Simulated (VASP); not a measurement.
# Ni (Fm-3m) in VASP: single point with PBE

Aim: the single point of Ni with PBE.

All numbers are computed with VASP 6.6.1; they aren't measurements. Logs are shortened: lines on timing, memory, paths and dates and some standing lists are left out, and cuts for length are marked.

**1. The cell of the first run**

Symmetry: Fm-3m, No. 225, cubic system. Conventional cell: a = 3.536 Å, b = 3.536 Å, c = 3.536 Å, α = 90.00°, β = 90.00°, γ = 90.00°. Ni (site symmetry m-3m) has 12 Ni at 2.50 Å within 3.3 Å.

**2. Single point, PBE, collinear spin, antiferromagnetic start**

The input, INCAR:

```
SYSTEM = Ni
ALGO = Normal ; EDIFF = 1E-7
ENCUT = 520 ; GGA = PE
ISIF = 2 ; ISMEAR = 0
ISPIN = 2 ; ISYM = 0
LASPH = .True. ; LCHARG = .True.
LELF = .True. ; LMAXMIX = 4
LORBIT = 11 ; LREAL = .False.
LVHAR = .True. ; LWAVE = .False.
MAGMOM = 2 -2 ; NBANDS = 21
NELM = 150 ; PREC = Accurate
SIGMA = 0.1
```

The input, KPOINTS:

```
k-points
0
Gamma
  13 8 11
  0 0 0
```

The input, POSCAR:

```
Ni
1.0
    0.0000000000     -1.7677500000     -1.7677500000
   -3.5355000000     -1.7677500000     -1.7677500000
    0.0000000000      1.7677500000     -1.7677500000
Ni
2
Direct
    0.0000000000      0.0000000000      0.0000000000
    0.0000000000      0.5000000000      0.5000000000
```

Potentials or basis: VASP PAW PBE potentials, release 64 (Ni).

Command:

```
cat potpaw_PBE.64/Ni/POTCAR > POTCAR
mpirun -np 1 vasp_std > vasp.out
```

OUTCAR:

```text
SYSTEM = Ni
   EDIFF = 1E-7
   ENCUT = 520
   GGA = PE
   ISIF = 2
   ISMEAR = 0
   ISPIN = 2
   ISYM = 0
   LASPH = .True.
   LORBIT = 11
   LREAL = .False.
   NELM = 150
   PREC = Accurate

 ion  position               nearest neighbor table
   1  0.000  0.000  0.000-   2 2.50   2 2.50   2 2.50   2 2.50   2 2.50   2 2.50   2 2.50   2 2.50

   2  0.000  0.500  0.500-   1 2.50   1 2.50   1 2.50   1 2.50   1 2.50   1 2.50   1 2.50   1 2.50

IMPORTANT INFORMATION: All symmetrisations will be switched off!
NOSYMM: (Re-)initialisation of all symmetry stuff for point group C_1.

----------------------------------------------------------------------------------------

                                     Primitive cell

  volume of cell :      22.0965

  direct lattice vectors                    reciprocal lattice vectors
     0.000000000 -1.767750000 -1.767750000     0.282845425 -0.282845425 -0.282845425
    -3.535500000 -1.767750000 -1.767750000    -0.282845425  0.000000000  0.000000000
     0.000000000  1.767750000 -1.767750000     0.000000000  0.282845425 -0.282845425

  length of vectors
     2.499976025  4.330085493  2.499976025     0.489902647  0.282845425  0.400003836

  position of ions in fractional coordinates (direct lattice)
     0.000000000  0.000000000  0.000000000
     0.000000000  0.500000000  0.500000000

  ion indices of the primitive-cell ions
   primitive index   ion index
                 1           1
                 2           2

----------------------------------------------------------------------------------------

 KPOINTS: k-points

Automatic generation of k-mesh.
 Grid dimensions read from file:
 generate k-points for:   13    8   11

 Generating k-lattice:

  Cartesian coordinates                     Fractional coordinates (reciprocal lattice)
     0.021757340 -0.021757340 -0.021757340     0.076923077  0.000000000  0.000000000
    -0.035355678  0.000000000  0.000000000     0.000000000  0.125000000  0.000000000
     0.000000000  0.025713220 -0.025713220     0.000000000  0.000000000  0.090909091

  Length of vectors
     0.037684819  0.035355678  0.036363985

  Shift w.r.t. Gamma in fractional coordinates (k-lattice)
     0.000000000  0.000000000  0.000000000

 -----------------------------------------------------------------------------
|                                                                             |
|           W    W    AA    RRRRR   N    N  II  N    N   GGGG   !!!           |
|           W    W   A  A   R    R  NN   N  II  NN   N  G    G  !!!           |
|           W    W  A    A  R    R  N N  N  II  N N  N  G       !!!           |
|           W WW W  AAAAAA  RRRRR   N  N N  II  N  N N  G  GGG   !            |
|           WW  WW  A    A  R   R   N   NN  II  N   NN  G    G                |
|           W    W  A    A  R    R  N    N  II  N    N   GGGG   !!!           |
|                                                                             |
|     Your reciprocal lattice and k-lattice belong to different lattice       |
|     classes:                                                                |
|                                                                             |
|        The reciprocal lattice is simple tetragonal,                         |
|        whereas your k-lattice is simple monoclinic.                         |
|                                                                             |
|     Results are often still useful ...                                      |
|                                                                             |
 -----------------------------------------------------------------------------

 WARNING: IBZKPT: internal override: KBLOWUP is changed to .FALSE.
      ... skipping the blow-up phase ...

 Subroutine IBZKPT returns following result:
 ===========================================

 Found    573 irreducible k-points:

 Following reciprocal coordinates:
            Coordinates               Weight
  0.000000  0.000000  0.000000      1.000000
  0.076923  0.000000  0.000000      2.000000
  0.153846  0.000000  0.000000      2.000000
  0.230769  0.000000  0.000000      2.000000
  0.307692  0.000000  0.000000      2.000000
  0.384615  0.000000  0.000000      2.000000
[... 16 lines left out ...]
  0.153846  0.250000  0.000000      2.000000
  0.230769  0.250000  0.000000      2.000000
 [... further k-points ...]
   k-points           NKPTS =    573   k-points in BZ     NKDIM =    573   number of bands    NBANDS=     21
   number of dos      NEDOS =    301   number of ions     NIONS =      2
   total plane-waves  NPLWV =  12800
   dimension x,y,z NGX =    20 NGY =   32 NGZ =   20
   dimension x,y,z NGXF=    40 NGYF=   64 NGZF=   40
   ions per type =               2
   NGX,Y,Z   is equivalent  to a cutoff of  13.30, 12.29, 13.30 a.u.
   NGXF,Y,Z  is equivalent  to a cutoff of  26.60, 24.57, 26.60 a.u.
 SYSTEM =  Ni
   PREC   = accura    normal or accurate (medium, high low for compatibility)
   ISTART =      0    job   : 0-new  1-cont  2-samecut
   ICHARG =      2    charge: 1-file 2-atom 10-const
   ISPIN  =      2    spin polarized calculation?
   LNONCOLLINEAR =      F non collinear calculations
   LSORBIT =      F    spin-orbit coupling
   LASPH  =      T    aspherical Exc in radial PAW
   ENCUT  =  520.0 eV  38.22 Ry    6.18 a.u.   4.65  8.05  4.65*2*pi/ulx,y,z
   NELM   =    150;   NELMIN=  2; NELMDL= -5     # of ELM steps
   EDIFF  = 0.1E-06   stopping-criterion for ELM
   LREAL  =      F    real-space projection
   EDIFFG = 0.1E-05   stopping-criterion for IOM
   NSW    =      0    number of steps for IOM
   IBRION =     -1    ionic relax: 0-MD 1-quasi-New 2-CG
   NFREE  =      0    steps in history (QN), initial steepest desc. (CG)
   ISIF   =      2    stress and relaxation
   ISYM   =      0    0-nonsym 1-usesym 2-fastsym
   POTIM  = 0.5000    time-step for ionic-motion
   TEBEG  =    0.0;   TEEND  =   0.0 temperature during run
   PSTRESS=    0.0 pullay stress
   NELECT =      20.0000    total number of electrons
   NUPDOWN=      -1.0000    fix difference up-down
   EMIN   =  10.00;   EMAX   =-10.00  energy-range for DOS
   EFERMI =   0.00;   METHOD = LEGACY
   ISMEAR =     0;   SIGMA  =   0.10  broadening in eV -4-tet -1-fermi 0-gaus
   EFERMI_NEDOS =   21; number of points for ismear=-14 and -15
   IALGO  =     38    algorithm
   IMIX   =      4    mixing-type and parameters
     AMIX     =   0.40;   BMIX     =  1.00
     AMIX_MAG =   1.60;   BMIX_MAG =  1.00
  volume/ion in A,a.u.               =      11.05        74.56
  Fermi-wavevector in a.u.,A,eV,Ry     =   1.583595  2.992560 34.120303  2.507772
  Thomas-Fermi vector in A             =   2.683341
   LORBIT       =     11    0 simple, 1 ext, 2 COOP (PROOUT), +10 PAW based schemes
   GGA     = PE    functional components
   LHFCALC =     F    Hartree Fock is set to
   AEXX    =    0.0000 exact exchange contribution
   IVDW    =     0    specifies the selected vdW correction
   LEPSILON=     F    determine dielectric tensor
   LRPA    =     F    only Hartree local field effects (RPA)
 spin polarized calculation
 Gauss-broadening in eV      SIGMA  =   0.10
  energy-cutoff  :      520.00
  volume of cell :       22.10
 maximum number of plane-waves:       613
   NGX =  9   NGY = 17   NGZ =  9

 number of electron      19.9999987 magnetization       0.0001177

 number of electron      19.9999987 magnetization      -0.0000520

 Free energy of the ion-electron system (eV)
  ---------------------------------------------------
  ext. energy  EPLUGINS =         0.00000000
  ---------------------------------------------------
  free energy    TOTEN  =       -10.83703108 eV

  energy without entropy =      -10.80102529  energy(sigma->0) =      -10.81902819

 E-fermi :   8.9708     XC(G=0): -13.1633

 val. band max:        8.9707202970   @ k =   0.4615   0.0000   0.0000
 cond. band min:       8.9714703501   @ k =   0.0000   0.5000   0.4545
 fundamental gap:      0.0007500531
 Fermi energy:         8.9708048525

 spin component 1

 k-point     1 :       0.0000    0.0000    0.0000
  band No.  band energies     occupation
      1       0.2389      1.00000
      2       4.7912      1.00000
      3       5.3648      1.00000
      4       7.1592      1.00000
      5       7.1632      1.00000
      6       7.1771      1.00000
[... 13 lines left out ...]
     20      36.4855      0.00000
     21      36.4881      0.00000

 k-point     2 :       0.0769    0.0000    0.0000
  band No.  band energies     occupation
      1       0.4675      1.00000
      2       4.8745      1.00000
      3       5.4371      1.00000
      4       7.1030      1.00000
      5       7.2135      1.00000
      6       7.2231      1.00000
[... 13 lines left out ...]
     20      35.9886      0.00000
     21      35.9892      0.00000

 k-point     3 :       0.1538    0.0000    0.0000
  band No.  band energies     occupation
      1       1.1345      1.00000
      2       5.1047      1.00000
      3       5.6349      1.00000
      4       6.9519      1.00000
      5       7.3228      1.00000
      6       7.3332      1.00000
[... 13 lines left out ...]
     20      35.1787      0.00000
     21      36.1679      0.00000
[... 457 lines left out ...]
 k-point    23 :       0.1538    0.2500    0.0000
  band No.  band energies     occupation
      1       0.9571      1.00000
      2       5.1029      1.00000
      3       5.5846      1.00000
      4       6.9795      1.00000
      5       7.3009      1.00000
      6       7.3193      1.00000
[... 13 lines left out ...]
     20      36.0639      0.00000
     21      36.2431      0.00000

 k-point    24 :       0.2308    0.2500    0.0000
  band No.  band energies     occupation
      1       1.5710      1.00000
      2       5.4161      1.00000
      3       5.7447      1.00000
      4       6.8190      1.00000
      5       7.3893      1.00000
      6       7.4348      1.00000
[... 13 lines left out ...]
     20      37.8720      0.00000
     21      38.1508      0.00000

 [... further k-points ...]

 spin component 2

 k-point     1 :       0.0000    0.0000    0.0000
  band No.  band energies     occupation
      1       0.2389      1.00000
      2       4.7912      1.00000
      3       5.3648      1.00000
      4       7.1592      1.00000
      5       7.1631      1.00000
      6       7.1771      1.00000
[... 13 lines left out ...]
     20      36.4855      0.00000
     21      36.4881      0.00000

 k-point     2 :       0.0769    0.0000    0.0000
  band No.  band energies     occupation
      1       0.4675      1.00000
      2       4.8745      1.00000
      3       5.4370      1.00000
      4       7.1030      1.00000
      5       7.2135      1.00000
      6       7.2231      1.00000
[... 13 lines left out ...]
     20      35.9886      0.00000
     21      35.9892      0.00000

 k-point     3 :       0.1538    0.0000    0.0000
  band No.  band energies     occupation
      1       1.1345      1.00000
      2       5.1047      1.00000
      3       5.6349      1.00000
      4       6.9519      1.00000
      5       7.3227      1.00000
      6       7.3332      1.00000
[... 13 lines left out ...]
     20      35.1787      0.00000
     21      36.1679      0.00000
[... 457 lines left out ...]
 k-point    23 :       0.1538    0.2500    0.0000
  band No.  band energies     occupation
      1       0.9571      1.00000
      2       5.1029      1.00000
      3       5.5846      1.00000
      4       6.9794      1.00000
      5       7.3008      1.00000
      6       7.3193      1.00000
[... 13 lines left out ...]
     20      36.0639      0.00000
     21      36.2431      0.00000

 k-point    24 :       0.2308    0.2500    0.0000
  band No.  band energies     occupation
      1       1.5710      1.00000
      2       5.4161      1.00000
      3       5.7446      1.00000
      4       6.8190      1.00000
      5       7.3893      1.00000
      6       7.4347      1.00000
[... 13 lines left out ...]
     20      37.8720      0.00000
     21      38.1508      0.00000

 [... further k-points ...]

------------------------ aborting loop because EDIFF is reached ----------------------------------------

  FORCE on cell =-STRESS in cart. coord.  units (eV):
  Direction    XX          YY          ZZ          XY          YZ          ZX
  --------------------------------------------------------------------------------------
  -------------------------------------------------------------------------------------
  Total       -0.5402279     -0.4933396     -0.4933400     -0.0011827     -0.0169435     -0.0011829
  in kB      -39.1710367    -35.7712393    -35.7712724     -0.0857547     -1.2285418     -0.0857668
  external PRESSURE =     -36.9045161 kB  Pullay stress =       0.0000000 kB

 VOLUME and BASIS-vectors are now :
 -----------------------------------------------------------------------------
  energy-cutoff  :      520.00
  volume of cell :       22.10
      direct lattice vectors                 reciprocal lattice vectors
     0.000000000 -1.767750000 -1.767750000     0.282845425 -0.282845425 -0.282845425
    -3.535500000 -1.767750000 -1.767750000    -0.282845425  0.000000000  0.000000000
     0.000000000  1.767750000 -1.767750000     0.000000000  0.282845425 -0.282845425

 POSITION                                       TOTAL-FORCE (eV/Angst)
 -----------------------------------------------------------------------------------
      0.00000      0.00000      0.00000        -0.000000      0.000000     -0.000000
     -1.76775      0.00000     -1.76775         0.000000     -0.000000      0.000000
 -----------------------------------------------------------------------------------
    total drift:                                0.000000      0.000000      0.000000

  FREE ENERGIE OF THE ION-ELECTRON SYSTEM (eV)
  ---------------------------------------------------
  free  energy   TOTEN  =       -10.8370310845 eV

  energy  without entropy=      -10.8010252864  energy(sigma->0) =      -10.81902819

 total charge

# of ion       s       p       d       tot
------------------------------------------
    1        0.487   0.479   8.318   9.285
    2        0.487   0.479   8.318   9.285
--------------------------------------------------
tot          0.975   0.959  16.637  18.571

 magnetization (x)

# of ion       s       p       d       tot
------------------------------------------
    1        0.000   0.002   0.152   0.154
    2       -0.000  -0.002  -0.152  -0.154
--------------------------------------------------
tot          0.000   0.000  -0.000  -0.000
```

Wall time 12 min (1 thread of Intel Xeon 8259CL, shared host); peak memory 0.41 GiB.

What came out:

```yaml
Free_energy: -10.8370 eV
Pressure: -3.7 GPa
Band_gap_on_the_k_mesh: zero (filled and empty bands overlap)
Net_moment: 0.00 μB per cell
Site_moments: Ni +0.15, -0.15 μB
Valence_electrons_inside_the_program's_atomic_spheres: Ni 9.29
```

Stress tensor (GPa, compression positive):
```
-3.92 -0.01 -0.01
-0.01 -3.58 -0.12
-0.01 -0.12 -3.58
```

Levels at points of the mesh, in eV from the Fermi level:
Spin up:
```tsv
k point	band 7	band 8	band 9	band 10	band 11	band 12	band 13	band 14
(0.00, 0.00, 0.00)	-0.74	-0.74	-0.03	0.16	0.17	2.61	9.40	14.88
(0.00, 0.50, 0.00)	-1.03	-1.02	-0.92	-0.91	-0.43	-0.35	19.29	19.29
```
Spin down:
| k point | band 6 | band 7 | band 8 | band 9 | band 10 | band 11 | band 12 | band 13 | band 14 | band 15 |
| --- | --- | --- | --- | --- | --- | --- | --- | --- | --- | --- |
| (0.00, 0.00, 0.00) | -1.79 | -0.74 | -0.74 | -0.03 | 0.16 | 0.17 | 2.61 | 9.40 | 14.88 | 14.88 |
| (0.00, 0.50, 0.00) | -1.29 | -1.03 | -1.02 | -0.92 | -0.91 | -0.43 | -0.35 | 19.29 | 19.29 | 19.29 |

Caveat: the cell stands under tension.
